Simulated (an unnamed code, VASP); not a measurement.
HgPt3 in VASP and in the unnamed code

```
Hg Pt
1.0
     3.97269    0.00000    0.00000
     0.00000    3.97269    0.00000
     0.00000    0.00000    3.97269
Hg Pt
1 3
Direct
  0.00000 0.00000 0.00000
  0.00000 0.50000 0.50000
  0.50000 0.50000 0.00000
  0.50000 0.00000 0.50000
```

Alike in both runs: task single point; functional LDA; k mesh 12 × 12 × 12; occupations gaussian, width 0.15 eV; no spin polarisation.

|  | VASP | unnamed code |
| --- | --- | --- |
| version | VASP 6.6.1 | unnamed code |
| potentials or method | VASP PAW LDA potentials, release 64 (Hg_sv_GW, Pt_sv_GW) | scalar-relativistic, plane waves, PAW |
| plane-wave cutoff (eV) | 570 | 420 |
| valence electrons in the cell | 74 | 74 |

VASP gave:

- gap on the k mesh at the Fermi level (eV): none
- pressure (GPa): -0.1

Problem. Estimate the unnamed code's values.

Solution. gap on the k mesh at the Fermi level (eV): none; pressure (GPa): 0.1.

LDA's correlation is that of Perdew and Zunger in VASP and of Perdew and Wang (1992) in the unnamed code. A gap of «none» marks a metal or a gap that the smearing closes.

Neither program's run includes spin-orbit coupling.
